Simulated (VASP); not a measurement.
Set up this calculation in VASP 6.6.1, as the native input.

- Task: single point
- Functional: PBE
- Potentials or basis: VASP PAW PBE potentials, release 64 (Cd, H)
- Cutoff: 500 eV
- k mesh: 4 × 4 × 4
- Occupations: gaussian, width 0.1 eV
- Spin: no spin polarisation
- Dipole correction: no
- Further INCAR settings: ALGO = Normal; EDIFF = 1e-06; NBANDS = 18

The structure of CdH6 lies in POSCAR:

```
CdH6
1.0
    4.0984519200      0.0000000000      0.0000000000
    0.0000000000      4.0984519200      0.0000000000
    0.0000000000      0.0000000000      4.0984519200
Cd H
1 6
Direct
    0.0000000000      0.0000000000      0.0000000000
    0.8011341100      0.5000000000      0.5000000000
    0.1988658900      0.5000000000      0.5000000000
    0.5000000000      0.5000000000      0.8011341100
    0.5000000000      0.5000000000      0.1988658900
    0.5000000000      0.1988658900      0.5000000000
    0.5000000000      0.8011341100      0.5000000000
```

The cell was generated, and may not be a known phase.

One way to write it, as run:

INCAR

```
ALGO = Normal
EDIFF = 1E-6
ENCUT = 500
GGA = PE
GGA_COMPAT = F
ISIF = 2
ISMEAR = 0
LASPH = T
LCHARG = F
LREAL = F
LWAVE = F
NBANDS = 18
NELM = 120
PREC = Accurate
SIGMA = 0.1
```

KPOINTS

```
k-points
0
Gamma
  4 4 4
```

Potentials or basis: VASP PAW PBE potentials, release 64 (Cd, H).

The run is started by

```console
$ cat potpaw_PBE.64/Cd/POTCAR potpaw_PBE.64/H/POTCAR > POTCAR
$ mpirun -np 1 vasp_std > vasp.out
```

It gave:

- Pressure: -11.6 GPa
- Largest force: 1.347 eV/Å
- Band gap on the k mesh: zero (bands 9 and 10 overlap by 1.60 eV)

Caveat: the k points lie up to 0.38 Å⁻¹ apart, too coarse for converged energies and pressures of a metal; forces of over 1 eV/Å act on the atoms, so gaps and moduli don't describe the material at rest.

Wall time 12 s on 1 thread of Intel Xeon 8481C, on a shared host, peak memory 0.16 GiB.
